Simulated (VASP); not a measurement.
**AcTe: single point with PBE**

The system is AcTe.

```
Ac Te
1.0
     0.00000    3.44690    3.44690
     3.44690    0.00000    3.44690
     3.44690    3.44690    0.00000
Ac Te
1 1
Direct
  0.50000 0.50000 0.50000
  0.00000 0.00000 0.00000
```

* Program: VASP 6.6.1
* Task: single point
* Functional: PBE
* Potentials or basis: VASP PAW PBE potentials, release 64 (Ac, Te)
* Cutoff: 520 eV
* k mesh: 10 × 10 × 10
* Occupations: gaussian, width 0.05 eV
* Spin: no spin polarisation

```json
{
  "Pressure": "-3.8 GPa",
  "Band gap on the k mesh": "zero (an odd number of electrons rules out a gap without spin polarisation)"
}
```

Levels at points of the mesh, in eV from the Fermi level:
```
           k point  band 7  band 8  band 9  band 10  band 11  band 12
(0.00, 0.00, 0.00)   -2.71   -2.71   -0.22     0.00     0.00     0.00
(0.50, 0.00, 0.00)   -3.89   -3.89    1.15     1.97     2.13     2.13
(0.50, 0.50, 0.00)   -3.01   -3.01   -1.47     1.19     1.66     2.98
```

It took 50 s on 1 thread of Intel(R) Xeon(R) Platinum 8488C (Sapphire Rapids), on a shared host, peak memory 0.26 GiB.

Caveat: the cell stands under tension; spin-orbit coupling is left out, which moves the levels of the heavy elements; an odd number of electrons without spin polarisation forces a metal; a magnetic or distorted state may lie lower.
